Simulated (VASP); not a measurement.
## FeO: single point with PBEsol-based global hybrid with 25 % exact exchange

FeO:

```
Fe O
1.0
    -1.60210    1.60210    2.08339
     1.60210   -1.60210    2.08339
     1.60210    1.60210   -2.08339
Fe O
1 1
Direct
  0.00000 0.00000 0.00000
  0.50000 0.50000 0.00000
```

```json
{
 "Program": "VASP 6.6.1",
 "Task": "single point",
 "Functional": "PBEsol-based global hybrid with 25 % exact exchange",
 "Potentials or basis": "VASP PAW PBE potentials, release 64 (Fe, O)",
 "Cutoff": "520 eV",
 "k mesh": "6 × 6 × 6",
 "Occupations": "fermi-dirac, width 0.05 eV",
 "Spin": "collinear spin, ferromagnetic start",
 "Starting moments": "[3.0, 0.0] μB",
 "Dipole correction": "no",
 "Grid for exact exchange (PRECFOCK)": "Normal",
 "Share of exact exchange": "0.25",
 "Further INCAR settings": "ALGO = Normal; EDIFF = 1e-06; NBANDS = 18"
}
```

```yaml
Pressure: -9.8 GPa
Band_gap_on_the_k_mesh: 1.88 eV (least direct gap 1.90 eV)
Net_moment: 4.00 μB per cell
Site_moments: Fe +3.68; O +0.21 μB
Valence_electrons_inside_the_program's_atomic_spheres: Fe 6.65; O 5.01
```

Stress tensor (GPa, compression positive):
```
 -7.67   0.00   0.00
  0.00  -7.67   0.00
  0.00   0.00 -13.96
```

Levels at points of the mesh, in eV from the valence-band top:
Spin up:
| k point | band 5 | band 6 | band 7 | band 8 | band 9 | band 10 | band 11 | band 12 | band 13 | band 14 |
| --- | --- | --- | --- | --- | --- | --- | --- | --- | --- | --- |
| (0.00, 0.00, 0.00) | -4.51 | -3.78 | -3.49 | -3.38 | -3.38 | 2.16 | 17.66 | 18.91 | 18.91 | 19.68 |
| (0.50, 0.00, 0.00) | -4.41 | -4.03 | -2.80 | -0.91 | -0.65 | 6.18 | 10.97 | 13.85 | 15.77 | 21.37 |
| (0.50, 0.50, 0.00) | -4.75 | -4.36 | -4.29 | -3.81 | -2.74 | 7.44 | 10.88 | 12.91 | 16.92 | 17.87 |
| (0.50, 0.50, 0.50) | -4.56 | -4.41 | -4.41 | -4.31 | -4.02 | 7.67 | 11.81 | 12.43 | 16.42 | 16.42 |
Spin down:
```tsv
k point	band 2	band 3	band 4	band 5	band 6	band 7	band 8	band 9
(0.00, 0.00, 0.00)	-3.09	-2.63	-2.63	-1.02	2.57	3.45	3.45	4.42
(0.50, 0.00, 0.00)	-7.67	-4.73	-4.29	-0.17	5.03	5.10	6.65	6.84
(0.50, 0.50, 0.00)	-6.61	-4.32	-3.58	-0.02	1.88	4.55	5.47	5.66
(0.50, 0.50, 0.50)	-6.52	-4.21	-4.21	-2.49	4.84	5.37	5.37	5.73
```

It took 64 min on 4 MPI ranks on Oxide Virtual Turin-like Processor, with other jobs on the host, peak memory 0.13 GiB a rank.

Caveat: the stress differs along the axes, from -14 to -8 GPa; the PAW data sets were made with another functional, which shifts forces and pressure a little; a cell with one magnetic atom can't hold antiferromagnetic order, which such compounds often take. A k mesh can miss the band edges.
